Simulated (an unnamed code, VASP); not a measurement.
**Al8H in VASP and in the unnamed code**

Contents of INCAR:

```
ALGO = Normal ; DIPOL = 0.5 0.5 0.292
EDIFF = 1E-6 ; ENCUT = 520
GGA = PE ; IDIPOL = 3
ISIF = 2 ; ISMEAR = 0
LASPH = True ; LCHARG = True
LDIPOL = True ; LELF = True
LREAL = Auto ; LVACPOTAV = True
LVHAR = True ; LWAVE = False
NBANDS = 40 ; NELM = 60
PREC = Accurate ; SIGMA = 0.1
```

The input KPOINTS:

```
k-points
0
Gamma
  5 4 1
```

File POSCAR:

```
Al8H
1.0
    5.7143028096      0.0000000000      0.0000000000
    0.0000000000      8.0812445328      0.0000000000
    0.0000000000      0.0000000000     22.2437981863
Al H
16 2
Direct
    0.2500000000      0.2500000000      0.1798254042
    0.2500000000      0.7500000000      0.1798254042
    0.7500000000      0.2500000000      0.1798254042
    0.7500000000      0.7500000000      0.1798254042
    0.0000000000      0.0000000000      0.2440489550
    0.0000000000      0.5000000000      0.2440489550
    0.5000000000      0.0000000000      0.2440489550
    0.5000000000      0.5000000000      0.2440489550
    0.2500000000      0.2500000000      0.3102692916
    0.2500000000      0.7500000000      0.3102692916
    0.7500000000      0.2500000000      0.3102692916
    0.7500000000      0.7500000000      0.3102692916
    0.0000000000      0.0000000000      0.3706110853
    0.0000000000      0.5000000000      0.3706110853
    0.5000000000      0.0000000000      0.3706110853
    0.5000000000      0.5000000000      0.3706110853
    0.7500000000     -0.0464037437      0.4196135079
    0.7500000000      0.0464037437      0.4196135079
```

Input for the unnamed code:

```yaml
crystal:
  lattice:
    - [5.7143028096, 0.0, 0.0]
    - [0.0, 8.0812445328, 0.0]
    - [0.0, 0.0, 22.2437981863]
  atoms:
    - { symbol: Al, position: [0.25, 0.25, 0.1798254042] }
    - { symbol: Al, position: [0.25, 0.75, 0.1798254042] }
    - { symbol: Al, position: [0.75, 0.25, 0.1798254042] }
    - { symbol: Al, position: [0.75, 0.75, 0.1798254042] }
    - { symbol: Al, position: [0.0, 0.0, 0.244048955] }
    - { symbol: Al, position: [0.0, 0.5, 0.244048955] }
    - { symbol: Al, position: [0.5, 0.0, 0.244048955] }
    - { symbol: Al, position: [0.5, 0.5, 0.244048955] }
    - { symbol: Al, position: [0.25, 0.25, 0.3102692916] }
    - { symbol: Al, position: [0.25, 0.75, 0.3102692916] }
    - { symbol: Al, position: [0.75, 0.25, 0.3102692916] }
    - { symbol: Al, position: [0.75, 0.75, 0.3102692916] }
    - { symbol: Al, position: [0.0, 0.0, 0.3706110853] }
    - { symbol: Al, position: [0.0, 0.5, 0.3706110853] }
    - { symbol: Al, position: [0.5, 0.0, 0.3706110853] }
    - { symbol: Al, position: [0.5, 0.5, 0.3706110853] }
    - { symbol: H, position: [0.75, -0.0464037437, 0.4196135079] }
    - { symbol: H, position: [0.75, 0.0464037437, 0.4196135079] }
basis:
  ecutwfc: 420
kpoints:
  mp_grid: { grid: [5, 4, 1] }
hamiltonian:
  xc: pbe
scf:
  occupations: { method: gaussian, width: 0.1 }
output:
  forces: true
  eigenvalues: true
efield:
  axis: 3
  dipole_correction: true
  ramp_width: 0.04
```

Alike in both runs: task single point; functional PBE; k mesh 5 × 4 × 1; occupations gaussian, width 0.1 eV; no spin polarisation.

|  | VASP | unnamed code |
| --- | --- | --- |
| version | VASP 6.6.1 | unnamed code |
| potentials or method | VASP PAW PBE potentials, release 64 (Al, H) | scalar-relativistic, plane waves, PAW |
| plane-wave cutoff (eV) | 520 | 420 |
| valence electrons in the cell | 50 | 50 |

The unnamed code gave:

* gap on the k mesh at the Fermi level (eV): none
* rms of the force components (eV/Å): 0.714
* work function, face that differs most (eV): 4.02

Question: Estimate VASP's values.

Answer: gap on the k mesh at the Fermi level (eV): none; rms of the force components (eV/Å): 0.712; work function, face that differs most (eV): 4.03.

Atom by atom the forces differ by 0.002 eV/Å (rms over components). A gap of «none» marks a metal or a gap that the smearing closes.

How long it took:

|  | VASP | unnamed code |
| --- | --- | --- |
| wall time | not given | 33 s |
| run on | 1 core | 1 thread |
| processor | Intel Xeon 6975P-C (Granite Rapids) | Intel Xeon Platinum 8259CL (Skylake/Cascade Lake) |
| launch command | `mpirun -np 1 vasp_std > vasp.out` | `dft run input.yaml --threads 1 --pin off --max-ram 3072MiB --backend cpu --events-out ev --progress --plain --runs-dir out` |

Each run was timed once on a host shared with other jobs, which can slow it. A run may also have computed things that aren't shown. The unnamed code was a development build. These times show the scale of the cost.
